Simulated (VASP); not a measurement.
Crystal: CoO.

```
Co O
1.0
     3.19765    0.00000    0.00000
    -1.59882    2.76924    0.00000
     0.00000    0.00000    5.22871
Co O
2 2
Cartesian
  0.0000 1.8462 2.6319
  0.0000 0.0000 0.0182
  0.0000 1.8462 4.5571
  0.0000 0.0000 1.9430
```

Base run:

- Program: VASP 6.6.1
- Functional: PBEsol
- Potentials or basis: VASP PAW PBE potentials, release 64 (Co_sv, O)
- Cutoff: 700 eV
- k mesh: 8 × 8 × 5
- Occupations: fermi-dirac, width 0.05 eV
- Spin: collinear spin, ferromagnetic start
- Starting moments: [2.5, 2.5, 0.0, 0.0] μB
- Fixed moment: 5 μB

Its results: pressure -11.8 GPa; site moments Co +2.12, +2.13; O +0.24 μB; largest force 0.296 eV/Å.

Task: The run is repeated on the same cell with these changes: fixed moment from 5 μB to 1 μB; moments at the start from [2.5, 2.5, 0.0, 0.0] to [0.5, 0.5, 0.0, 0.0]. What comes out?

Result: Pressure -22.3 GPa; site moments Co +0.46; O +0.02 μB; largest force 0.079 eV/Å.

Caveats: the PAW data sets were made with another functional, which shifts forces and pressure a little; the total moment is fixed, so each spin has its own Fermi level and the state may be an excited one; the cell stands under tension (at least some runs); the stress differs along the axes, from -25 to -18 GPa (at least some runs).

Timing: of two timed runs behind this (PBEsol single point; inputs of 4 atoms), the shorter took 2 min of wall time and the longer 2.2 min, on one MPI rank of AMD EPYC 9R45 (Zen 5) or Intel Xeon 6975P-C (Granite Rapids). Launch command: `mpirun -np 1 vasp_std > vasp.out`. The hosts were shared with other jobs, which can slow a run.
